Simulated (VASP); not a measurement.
Here is a VASP 6.6.1 calculation.

File INCAR:

```
SYSTEM = Rb4O
PREC = Accurate
ENCUT = 520
EDIFF = 1E-7
ISMEAR = 0
SIGMA = 0.1
LREAL = .False.
LASPH = .True.
NELM = 80
ALGO = Normal
ISIF = 2
LWAVE = .False.
LCHARG = .False.
GGA = PE
NBANDS = 29
```

File KPOINTS:

```
regular mesh
0
Gamma
  6 6 6
  0 0 0
```

File POSCAR:

```
Rb4O
1.0
   -4.2659493309      4.2659493309      4.2659493309
    4.2659493309     -4.2659493309      4.2659493309
    4.2659493309      4.2659493309     -4.2659493309
Rb O
4 1
Direct
    0.0000000000      0.6545418492      0.0000000000
    0.3454581508      0.3454581508      0.3454581508
    0.0000000000      0.0000000000      0.6545418492
    0.6545418492      0.0000000000      0.0000000000
    0.0000000000      0.0000000000      0.0000000000
```

Potentials or basis: VASP PAW PBE potentials, release 64 (Rb_sv, O).

The run is started by

```bash
$ cat potpaw_PBE.64/Rb_sv/POTCAR potpaw_PBE.64/O/POTCAR > POTCAR
$ mpirun -np 1 vasp_std > vasp.out
```

Q: Predict the largest force.

A: 0.023 eV/Å.

Q: Estimate the pressure.

A: 0.2 GPa.

Forces on the atoms (eV/Å):
```
Rb  -0.013  0.013 -0.013
Rb   0.013  0.013  0.013
Rb  -0.013 -0.013  0.013
Rb   0.013 -0.013 -0.013
O    0.000  0.000  0.000
```

Run time: the PBE single point behind this (5 atoms in its input) took 2.6 min of wall time on one MPI rank of Intel Xeon Platinum 8488C (Sapphire Rapids). The host was shared with other jobs.
